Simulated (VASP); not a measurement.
A run of VASP 6.6.1 is set up as follows.

File INCAR:

```
SYSTEM = LiH16ClO8
PREC = Accurate
ENCUT = 650
EDIFF = 1E-6
ISMEAR = -1
SIGMA = 0.002
LREAL = .FALSE.
LASPH = .TRUE.
NELM = 120
ALGO = Normal
ISIF = 2
LWAVE = .FALSE.
LCHARG = .FALSE.
GGA = PE
NBANDS = 56
GGA_COMPAT = .FALSE.
```

Contents of KPOINTS:

```
regular mesh
0
G
  1 1 1
  0 0 0
```

Contents of POSCAR:

```
LiH16ClO8
1.0
    6.5731380000      0.0000000000      0.0000000000
    0.0000000000      6.5731380000      0.0000000000
    0.0000000000      0.0000000000      6.5731380000
O H Li Cl
8 16 1 1
Direct
    0.6061032037      0.6369560475      0.6761458530
    0.7624060228      0.6574333294      1.0531955970
    1.0260548310      0.3127273458      0.5754785614
    0.4256262382      0.8587831261      0.2942582371
    0.1248566514      0.0419434371      0.0418217296
    0.0564418395      0.7396315124      0.4535885296
    0.3046033721      0.4287602056      0.2004978444
    0.3973901050      0.2317005972      0.7219839291
    0.5602803410      0.7543733298      0.5964274598
    0.4920480903      0.5498134985      0.6619669327
    0.7177698080      0.6655877299      0.9090178846
    0.7716862175      0.5155072052      1.0986076970
    0.9275326336      0.2619601171      0.4666872961
    0.9483446111      0.2937105535      0.7033474727
    0.5355737245      0.9651554554      0.3044816646
    0.5033668850      0.7502200623      0.2344390153
    0.1156981643      0.1585239805      0.1394615479
    0.2475225684     -0.0308072035      0.0940646614
    0.0239763717      0.5959102030      0.4823419195
    0.1991286354      0.7588308659      0.4190083945
    0.2993851643      0.4061378295      0.0587847083
    0.4284407234      0.3604975280      0.2481311057
    0.2550532181      0.2168370723      0.6700452661
    0.3888249418      0.1494111336      0.8525151914
   -0.0727962809      0.8594068769      0.2127750855
    0.7395402318      0.2004674175      0.2296163568
```

Potentials or basis: VASP PAW PBE potentials, release 64 (O, H, Li_sv, Cl).

Command:

```sh
$ cat potpaw_PBE.64/O/POTCAR potpaw_PBE.64/H/POTCAR potpaw_PBE.64/Li_sv/POTCAR potpaw_PBE.64/Cl/POTCAR > POTCAR
$ mpirun -np 1 vasp_gam > vasp.out
```

Estimate the largest force.

1.940 eV/Å.

What does it give for the pressure?

0.1 GPa.

Stress tensor (GPa, compression positive):
```
 0.71 -0.20 -0.73
-0.20  0.19  1.11
-0.73  1.11 -0.65
```

Caveat: the k points lie up to 0.96 Å⁻¹ apart, too coarse for converged energies, forces and pressures; the atoms stand as in a frame of molecular dynamics.

The PBE single point behind this (26 atoms in its input) took 1.7 min (wall time) on one MPI rank of Intel Xeon (Emerald Rapids). The host was shared with other jobs.
